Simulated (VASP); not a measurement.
HfC4, 5 atoms in the cell. Symmetry: P-43m, No. 215, cubic system. Conventional cell: a = 4.261 Å, b = 4.261 Å, c = 4.261 Å, α = 90.00°, β = 90.00°, γ = 90.00°. Hf (site symmetry -43m) has 4 C at 1.85 Å within 2.4 Å. C (site symmetry 3m) has 1 Hf at 1.85 Å within 2.4 Å. The cell was generated, and may not be a known phase.

| Property | Result |
| --- | --- |
| Program | VASP 6.6.1 |
| Task | relaxation of cell and atoms |
| Functional | PBE |
| Potentials or basis | VASP PAW PBE potentials, release 64 (Hf_pv, C) |
| Cutoff | 600 eV |
| k mesh | 4 × 4 × 4 |
| Occupations | gaussian, width 0.2 eV |
| Spin | no spin polarisation |
| Dipole correction | no |
| Further INCAR settings | ALGO = Normal; EDIFF = 1e-07; IBRION = 2; EDIFFG = -0.08; NSW = 36; ISIF = 3 |

Potentials or basis: VASP PAW PBE potentials, release 64 (Hf_pv, C).

Launch:

```console
$ cat potpaw_PBE.64/Hf_pv/POTCAR potpaw_PBE.64/C/POTCAR > POTCAR
$ mpirun -np 1 vasp_std > vasp.out
```

Hardware: 1 thread of Intel Xeon 8481C, with other jobs on the host.

Task: Estimate the wall time of this run.

Result: It took 2.5 min on 1 thread of Intel Xeon 8481C, on a shared host, peak memory 0.22 GiB. Counts: scf iterations 146, k points 10, ion steps 13.
